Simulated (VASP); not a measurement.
Here is a VASP 6.6.1 calculation.

Contents of INCAR:

```
SYSTEM = Pd3PtS8
ALGO = Normal ; EDIFF = 1E-6
ENCUT = 520 ; ISIF = 2
ISMEAR = 0 ; KPAR = 4
LASPH = .TRUE. ; LCHARG = .FALSE.
LREAL = .FALSE. ; LWAVE = .FALSE.
NBANDS = 56 ; NELM = 100
PREC = Accurate ; SIGMA = 0.02
```

File KPOINTS:

```
k-points
0
G
  6 6 4
  0 0 0
```

POSCAR

```
Pd3PtS8
1.0
    5.4863400901      0.0001372097     -0.0041819723
   -0.0034959771      5.5773574496     -0.0068692766
   -0.0615474855     -0.0689313334      9.0134685794
Pd Pt S
3 1 8
Direct
    0.0000000000      0.0000000000      0.0000000000
    0.5000000000      0.0000000000      0.5000000000
    0.0000000000      0.5000000000      0.5000000000
    0.5000000000      0.5000000000      0.0000000000
    0.8957659375      0.1123692422      0.5700643499
    0.6058820319      0.8871799169      0.0704697221
    0.3940042009      0.3876037644      0.4300070586
    0.1074033900      0.6108141486      0.9302553716
    0.1042340625      0.8876307578      0.4299356501
    0.3941179681      0.1128200831      0.9295302779
    0.6059957991      0.6123962356      0.5699929414
    0.8925966100      0.3891858514      0.0697446284
```

Potentials or basis: VASP PAW LDA potentials, release 64 (Pd, Pt, S).

The run is started by

```bash
$ cat potpaw_LDA.64/Pd/POTCAR potpaw_LDA.64/Pt/POTCAR potpaw_LDA.64/S/POTCAR > POTCAR
$ mpirun -np 4 vasp_std > vasp.out
```

(1) Predict the largest force.

(2) Predict the pressure.

(3) Predict the band gap on the k mesh.

## Answers

(1) 0.397 eV/Å.

(2) -5.6 GPa.

(3) 0.76 eV (least direct gap 1.36 eV).

Caveat: the cell stands under tension; spin-orbit coupling is left out, which moves the levels of the heavy elements.

Time and hardware: the LDA single point behind this (12 atoms in its input) took 10 min on 4 MPI ranks of virtual AMD Turin. The host was shared with other jobs, which can slow a run.
